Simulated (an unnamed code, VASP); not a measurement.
# MgO: VASP beside the unnamed code

```
Mg O
1.0
     0.00000    2.08032    2.08032
     2.08032    0.00000    2.08032
     2.08032    2.08032    0.00000
Mg O
1 1
Direct
  0.00000 0.00000 0.00000
  0.50000 0.50000 0.50000
```

Alike in both runs: task single point; functional LDA; k mesh 10 × 10 × 10; occupations gaussian, width 0.02 eV; no spin polarisation.

|  | VASP | unnamed code |
| --- | --- | --- |
| version | VASP 6.6.1 | unnamed code |
| potentials or method | VASP PAW LDA potentials, release 64 (Mg, O) | plane-wave PAW, scalar-relativistic |
| plane-wave cutoff (eV) | 520 | 420 |
| valence electrons in the cell | 8 | 16 |

VASP gave:

```
gap on the k mesh at the Fermi level (eV) : 5.02
pressure (GPa)                            : -1.9
```

Q: Which values does the unnamed code return?

A: gap on the k mesh at the Fermi level (eV): 5.03; pressure (GPa): 0.0.

The unnamed code warns that its potentials were made for another functional, while VASP's fit it. LDA's correlation is that of Perdew and Zunger in VASP and of Perdew and Wang (1992) in the unnamed code. VASP's potentials hold 8 valence electrons a cell and the unnamed code's 16, so a difference there can come from the potentials and not from the codes.

Time and hardware:

- unnamed code: 0.32 s of wall time on 8 threads of an Arm Neoverse V1, started by `dft run input.yaml --threads 8 --pin off --max-ram 18432MiB --backend cpu --events-out ev --progress --plain --runs-dir out`.

Each time is that of a single run on a shared host, so it is rough. A time includes anything else that the run computed. The unnamed code was a development build.
